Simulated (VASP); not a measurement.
# VN (Fm-3m) in VASP: further runs, part 2 of 2

VASP 6.6.1. Earlier steps stand in the parts before.

### Step 4. Electric field gradients, PBEsol, collinear spin, ferromagnetic start

INCAR reads:

```
PREC = Accurate
ENCUT = 520
EDIFF = 1E-8
ISMEAR = -1
SIGMA = 0.05
LREAL = F
LASPH = T
NELM = 200
ALGO = Normal
ISIF = 2
LWAVE = F
LCHARG = F
ISPIN = 2
MAGMOM = 2 0
LORBIT = 11
LMAXMIX = 4
GGA = PS
LEFG = T
NBANDS = 20
GGA_COMPAT = F
```

KPOINTS reads:

```
regular mesh
0
Gamma
  19 19 19
```

POSCAR reads:

```
VN
1.0
    0.0000000000      2.0640000000      2.0640000000
    2.0640000000      0.0000000000      2.0640000000
    2.0640000000      2.0640000000      0.0000000000
V N
1 1
Direct
    0.0000000000      0.0000000000      0.0000000000
    0.5000000000      0.5000000000      0.5000000000
```

Potentials or basis: VASP PAW PBE potentials, release 64 (V_sv, N).

Command:

```bash
cat potpaw_PBE.64/V_sv/POTCAR potpaw_PBE.64/N/POTCAR > POTCAR
mpirun -np 1 vasp_std > vasp.out
```

OUTCAR:

```text
PREC = Accurate
   ENCUT = 520
   EDIFF = 1E-8
   ISMEAR = -1
   LREAL = F
   LASPH = T
   NELM = 200
   ISIF = 2
   ISPIN = 2
   LORBIT = 11
   GGA = PS

 ion  position               nearest neighbor table
   1  0.000  0.000  0.000-   2 2.06   2 2.06   2 2.06   2 2.06   2 2.06   2 2.06
   2  0.500  0.500  0.500-   1 2.06   1 2.06   1 2.06   1 2.06   1 2.06   1 2.06

  LATTYP: Found a face centered cubic cell.
 ALAT       =     4.1280000000

  Lattice vectors:

 A1 = (   0.0000000000,   2.0640000000,   2.0640000000)
 A2 = (   2.0640000000,   0.0000000000,   2.0640000000)
 A3 = (   2.0640000000,   2.0640000000,   0.0000000000)

Analysis of symmetry for initial positions (statically):
=====================================================================
 Subroutine PRICEL returns:
 Original cell was already a primitive cell.

 Routine SETGRP: Setting up the symmetry group for a
 face centered cubic supercell.

 Subroutine GETGRP returns: Found 48 space group operations
 (whereof 48 operations were pure point group operations)
 out of a pool of 48 trial point group operations.

The static configuration has the point symmetry O_h .

Analysis of symmetry for dynamics (positions and initial velocities):
=====================================================================
 Subroutine PRICEL returns:
 Original cell was already a primitive cell.

 Routine SETGRP: Setting up the symmetry group for a
[... 1290 lines left out ...]
  Direction    XX          YY          ZZ          XY          YZ          ZX
  --------------------------------------------------------------------------------------
  -------------------------------------------------------------------------------------
  Total       -1.3152878     -1.3152878     -1.3152878      0.0000000      0.0000000      0.0000000
  in kB     -119.8318642   -119.8318642   -119.8318642      0.0000000      0.0000000      0.0000000
  external PRESSURE =    -119.8318642 kB  Pullay stress =       0.0000000 kB

 VOLUME and BASIS-vectors are now :
 -----------------------------------------------------------------------------
  energy-cutoff  :      520.00
  volume of cell :       17.59
      direct lattice vectors                 reciprocal lattice vectors
     0.000000000  2.064000000  2.064000000    -0.242248062  0.242248062  0.242248062
     2.064000000  0.000000000  2.064000000     0.242248062 -0.242248062  0.242248062
     2.064000000  2.064000000  0.000000000     0.242248062  0.242248062 -0.242248062

 POSITION                                       TOTAL-FORCE (eV/Angst)
 -----------------------------------------------------------------------------------
      0.00000      0.00000      0.00000        -0.000000     -0.000000     -0.000000
      2.06400      2.06400      2.06400         0.000000      0.000000      0.000000
 -----------------------------------------------------------------------------------
    total drift:                                0.000000     -0.000000     -0.000000

  FREE ENERGIE OF THE ION-ELECTRON SYSTEM (eV)
  ---------------------------------------------------
  free  energy   TOTEN  =       -20.5434566802 eV

  energy  without entropy=      -20.5287575918  energy(sigma->0) =      -20.53610714

 Electric field gradients (V/A^2)
---------------------------------------------------------------------
 ion       V_xx      V_yy      V_zz      V_xy      V_xz      V_yz
---------------------------------------------------------------------
   1      -0.000     0.000    -0.000     0.001     0.001     0.001
   2       0.000     0.000    -0.000    -0.001    -0.001    -0.001
---------------------------------------------------------------------

 Electric field gradients after diagonalization (V/A^2)
 (convention: |V_zz| > |V_xx| > |V_yy|)
----------------------------------------------------------------------
 ion       V_xx      V_yy      V_zz     asymmetry (V_yy - V_xx)/ V_zz
----------------------------------------------------------------------
   1      -0.001    -0.001     0.002       0.000
   2       0.001     0.001    -0.001       0.000
----------------------------------------------------------------------

           NMR quadrupolar parameters

 Cq : quadrupolar parameter    Cq=e*Q*V_zz/h
 eta: asymmetry parameters     (V_yy - V_xx)/ V_zz
 Q  : nuclear electric quadrupole moment in mb (millibarn)
----------------------------------------------------------------------
 ion       Cq(MHz)       eta       Q (mb)
----------------------------------------------------------------------
   1       0.000       0.000       1.000
   2      -0.000       0.000       1.000
----------------------------------------------------------------------

 total charge

# of ion       s       p       d       tot
------------------------------------------
    1        2.240   6.280   3.152  11.672
    2        1.237   2.494   0.000   3.732
--------------------------------------------------
tot          3.477   8.774   3.152  15.404

 magnetization (x)

# of ion       s       p       d       tot
------------------------------------------
    1        0.000   0.000   0.000   0.000
    2       -0.000  -0.000   0.000  -0.000
--------------------------------------------------
tot          0.000  -0.000   0.000   0.000
```

stdout:

```text
POSCAR found type information on POSCAR V N
 POSCAR found :  2 types and       2 ions
 scaLAPACK will be used
 -----------------------------------------------------------------------------
|                                                                             |
|                                                                             |
|     You enforced a specific xc type in the INCAR file but a different       |
|     I HOPE YOU KNOW WHAT YOU ARE DOING!                                     |
|                                                                             |
 -----------------------------------------------------------------------------

 LDA part: xc-table for (Slater+PW92), standard interpolation
 POSCAR, INCAR and KPOINTS ok, starting setup
 FFT: planning ... GRIDC
 FFT: planning ... GRID_SOFT
 FFT: planning ... GRID
 WAVECAR not read
 entering main loop
ion   1

ion   2
```

It took 4.9 min on 1 thread of Oxide Virtual Turin-like, shared host; peak memory 0.2 GiB.

Results:

* Free energy: -20.5435 eV
* Pressure: -12.0 GPa
* Band gap on the k mesh: zero (filled and empty bands overlap)
* Net moment: 0.00 μB per cell
* Largest electric field gradient by atom: under 0.05 V/Å² on every atom
* Valence electrons inside the program's atomic spheres: V 11.67; N 3.73

Caveat: the cell stands under tension; the moments typed at the start vanished in this run; the PAW data sets were made with another functional, which shifts forces and pressure a little.

### Step 5. Overview

```csv
level,potentials or basis,U,gap on the mesh (eV),pressure (GPa),moment (μB)
PBE+U,"VASP PAW PBE potentials, release 64 (V_sv, N)",V d U = 8.0 eV,none,55.5,2.00
LDA,"VASP PAW LDA potentials, release 64 (V_sv, N)",-,none,-19.1,0.00
PBEsol,"VASP PAW PBE potentials, release 64 (V_sv, N)",-,none,-12.0,0.00
```

Alike in all rows: task electric field gradients; spin collinear, ferromagnetic start; cell as given; k mesh 19 × 19 × 19; cutoff (eV) 520; smearing fermi-dirac 0.05 eV.

Caveats: the cell stands under tension (at least some runs); the moments typed at the start vanished in this run (at least some runs); the cell stands under pressure (at least some runs); the PAW data sets were made with another functional, which shifts forces and pressure a little (at least some runs).

Absolute energies hang on the potentials; compare differences alone.
